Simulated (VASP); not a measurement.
Here is a VASP 6.6.1 calculation.

The input INCAR:

```
SYSTEM = InGaAs2
  ALGO = Normal
  EDIFF = 1E-6
  EDIFFG = -0.005
  ENCUT = 520
  GGA = PS
  IBRION = 2
  ISIF = 2
  ISMEAR = 0
  KPAR = 4
  LASPH = .True.
  LCHARG = .False.
  LREAL = Auto
  LWAVE = .False.
  NELM = 80
  NSW = 80
  PREC = Accurate
  SIGMA = 0.01
```

The input KPOINTS:

```
k-points
0
Gamma
  3 3 3
  0 0 0
```

POSCAR

```
InGaAs2
1.0
    0.0000000000      5.8558000000      5.8558000000
    5.8558000000      0.0000000000      5.8558000000
    5.8558000000      5.8558000000      0.0000000000
Ga In As
4 4 8
Direct
    0.0000000000      0.0000000000      0.0000000000
    0.0000000000      0.5000000000      0.0000000000
    0.5000000000      0.0000000000      0.5000000000
    0.5000000000      0.5000000000      0.5000000000
    0.0000000000      0.0000000000      0.5000000000
    0.0000000000      0.5000000000      0.5000000000
    0.5000000000      0.0000000000      0.0000000000
    0.5000000000      0.5000000000      0.0000000000
    0.1250000000      0.1250000000      0.1250000000
    0.1250000000      0.1250000000      0.6250000000
    0.1250000000      0.6250000000      0.1250000000
    0.1250000000      0.6250000000      0.6250000000
    0.6250000000      0.1250000000      0.1250000000
    0.6250000000      0.1250000000      0.6250000000
    0.6250000000      0.6250000000      0.1250000000
    0.6250000000      0.6250000000      0.6250000000
```

Potentials or basis: VASP PAW PBE potentials, release 64 (Ga_d, In_d, As).

Command:

```bash
$ cat potpaw_PBE.64/Ga_d/POTCAR potpaw_PBE.64/In_d/POTCAR potpaw_PBE.64/As/POTCAR > POTCAR
$ mpirun -np 4 vasp_std > vasp.out
```

Question: Predict the energy gained by relaxing.

Answer: 40.3 meV/atom.

Question: Estimate the band gap on the k mesh.

Answer: Zero (filled and empty bands touch).

Stress tensor (GPa, compression positive):
```
0.70 0.00 0.00
0.00 1.08 0.00
0.00 0.00 0.70
```

Caveat: semilocal functionals underestimate gaps, and a narrow one can read as zero; the PAW data sets were made with another functional, which shifts forces and pressure a little; spin-orbit coupling is left out, which moves the levels of the heavy elements.

Cost: the PBEsol relaxation behind this (16 atoms in its input) needed 12 min on 4 MPI ranks of Intel Xeon Platinum 8259CL (Skylake/Cascade Lake). The host was shared with other jobs.
